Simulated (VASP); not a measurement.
Runs of VASP 6.6.1 on Eu. The structure is that of space group Fm-3m (No. 225), or close to it. The cells are those of the table. 

```tsv
task	cell	k mesh for the DOS	occupations for the DOS	gap on the mesh (eV)	pressure (GPa)	moment (μB)
single point	a = 3.851 Å, angles 60.0°, 1 atom	-	-	none	0.1	7.54
electric field gradients	a = 3.825 Å, angles 60.0°, 1 atom	-	-	none	0.5	7.54
single point	a = 3.878 Å, angles 60.0°, 1 atom	-	-	none	-0.2	7.55
single point	a = 3.825 Å, angles 60.0°, 1 atom	-	-	none	0.5	7.54
single point	a = 3.903 Å, angles 60.0°, 1 atom	-	-	none	(a)	7.55
electric field gradients	a = 3.851 Å, angles 60.0°, 1 atom	-	-	none	0.1	7.54
single point	a = 3.929 Å, angles 60.0°, 1 atom	-	-	none	-0.7	7.55
density of states	a = 3.878 Å, angles 60.0°, 1 atom	18 × 18 × 18	tetrahedron	-	-	7.55
```

Alike in all rows: level PBE; potentials or basis VASP PAW PBE potentials, release 64 (Eu); spin collinear, ferromagnetic start; k mesh 12 × 12 × 12; cutoff (eV) 520; smearing fermi-dirac 0.03 eV.

Question: Fill in the values left out.

Answer: (a) -0.5.

Caveats: spin-orbit coupling is left out, which moves the levels of the heavy elements; tetrahedron occupations give inexact forces and stress in metals (some runs).

A k mesh can miss the band edges, and the runs leave out spin-orbit coupling on Eu.

A gap of «none» marks levels without a gap at the run's occupations.

Run times: 8 timed runs behind this needed 2.2 to 7.8 min of wall time each (median 2.8 min), on one MPI rank of Intel Xeon Platinum 8124M (Skylake/Cascade Lake) or Intel Xeon Platinum 8259CL (Skylake/Cascade Lake). Launch command: `mpirun -np 1 vasp_std > vasp.out`. The hosts were shared with other jobs, which can slow a run.
